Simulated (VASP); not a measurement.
Input of a VASP 6.6.1 run:

Contents of INCAR:

```
SYSTEM = SnO2
PREC = Accurate ; ENCUT = 520
EDIFF = 1E-6 ; ISMEAR = 0
SIGMA = 0.02 ; LREAL = .FALSE.
LASPH = .TRUE. ; NELM = 120
ALGO = Normal ; ISIF = 2
LWAVE = .FALSE. ; LCHARG = .TRUE.
LDIPOL = .TRUE. ; IDIPOL = 3
DIPOL = 0.5 0.5 0.500 ; GGA = PE
IVDW = 12 ; LELF = .TRUE.
LVHAR = .TRUE. ; LVACPOTAV = .TRUE.
NBANDS = 20 ; GGA_COMPAT = .FALSE.
NELMDL = -8
```

Contents of KPOINTS:

```
regular mesh
0
G
  12 12 1
  0 0 0
```

Contents of POSCAR:

```
SnO2
1.0
    3.0899080358      0.0000000000      0.0000000000
   -1.5449540179      2.6759388543      0.0000000000
    0.0000000000      0.0000000000     32.0000000000
Sn O
1 2
Direct
    0.0000000000      0.0000000000      0.5000000000
    0.3333333333      0.6666666667      0.5384489267
    0.3333333333      0.6666666667      0.4615510733
```

Potentials or basis: VASP PAW PBE potentials, release 64 (Sn_d, O).

Launch:

```bash
$ cat potpaw_PBE.64/Sn_d/POTCAR potpaw_PBE.64/O/POTCAR > POTCAR
$ mpirun -np 1 vasp_std > vasp.out
```

Task: Estimate the dispersion energy per atom.

Result: -0.124 eV.

Task: Predict the band gap on the k mesh.

Result: 0.66 eV (least direct gap 1.35 eV).

Task: Predict the largest force.

Result: 0.074 eV/Å.

Forces in eV/Å, atoms in the order of the input:
```
Sn   0.000  0.000  0.000
O    0.000  0.000  0.074
O    0.000  0.000 -0.074
```

Caveat: semilocal functionals underestimate gaps, and a narrow one can read as zero; spin-orbit coupling is left out, which moves the levels of the heavy elements.

The PBE+D3(BJ) single point behind this (3 atoms in its input) took 3.8 min (wall time) on one MPI rank of Intel Xeon (Emerald Rapids). The host was shared, so the time is rough.
